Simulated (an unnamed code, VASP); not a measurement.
# SnO: VASP beside the unnamed code

The input INCAR:

```
SYSTEM = SnO
ALGO     = Normal         ! electronic algorithm
EDIFF    = 1E-6           ! SCF threshold, eV
ENCUT    = 520            ! plane-wave cutoff, eV
GGA      = PS             ! functional
ISIF     = 2              ! what is computed and relaxed
ISMEAR   = 0              ! smearing method
LASPH    = .TRUE.         ! aspherical terms in the spheres
LCHARG   = .FALSE.        ! write CHGCAR
LREAL    = .FALSE.        ! projectors in reciprocal space
LWAVE    = .FALSE.        ! write WAVECAR
NBANDS   = 28             ! bands
NELM     = 80             ! most SCF steps
PREC     = Accurate       ! precision mode
SIGMA    = 0.15           ! smearing width, eV
```

Contents of KPOINTS:

```
k-points
0
G
  12 12 10
  0 0 0
```

Contents of POSCAR:

```
SnO
1.0
    3.5168500000      0.0000000000      0.0000000000
    0.0000000000      4.0871500000      0.0000000000
    0.0000000000      0.0000000000      4.8360000000
Sn O
2 2
Direct
    0.0000000000      0.5000000000      0.2385000000
    0.5000000000      0.0000000000      0.7615000000
    0.0000000000      0.0000000000      0.0000000000
    0.5000000000      0.5000000000      0.0000000000
```

Input for the unnamed code:

```yaml
crystal:
  lattice:
    - [3.51685, 0.0, 0.0]
    - [0.0, 4.08715, 0.0]
    - [0.0, 0.0, 4.836]
  atoms:
    - { symbol: Sn, position: [0.0, 0.5, 0.2385] }
    - { symbol: Sn, position: [0.5, 0.0, 0.7615] }
    - { symbol: O, position: [0.0, 0.0, 0.0] }
    - { symbol: O, position: [0.5, 0.5, 0.0] }
basis:
  ecutwfc: 420
kpoints:
  mp_grid: { grid: [12, 12, 10] }
hamiltonian:
  xc: pbesol
scf:
  occupations: { method: gaussian, width: 0.15 }
output:
  forces: true
  stress: true
  eigenvalues: true
```

Change from the starting cell: strain -0.0750 x Voigt [1, -1, 0, 0, 0, 0], atoms carried along.

Alike in both runs: task single point; functional PBEsol; k mesh 12 × 12 × 10; occupations gaussian, width 0.15 eV; no spin polarisation.

```csv
,VASP,unnamed code
version,VASP 6.6.1,unnamed code
potentials or method,"VASP PAW PBE potentials, release 64 (Sn_d, O)","scalar-relativistic, plane waves, PAW"
plane-wave cutoff (eV),520,420
valence electrons in the cell,40,40
```

|  | VASP | unnamed code | unnamed code less VASP |
| --- | --- | --- | --- |
| gap on the k mesh at the Fermi level (eV) | none | none | - |
| pressure (GPa) | 2.8 | 2.5 | -0.25 |
| traceless stress, the component that is largest in VASP (GPa) | 5.88 | 5.68 | -0.196 |
| rms of the force components (eV/Å) | 0.522 | 0.490 | -0.0327 |

VASP's potentials were made for PBE, not for PBEsol. Atom by atom the forces differ by 0.041 eV/Å (rms over components). A gap of «none» marks a metal or a gap that the smearing closes.
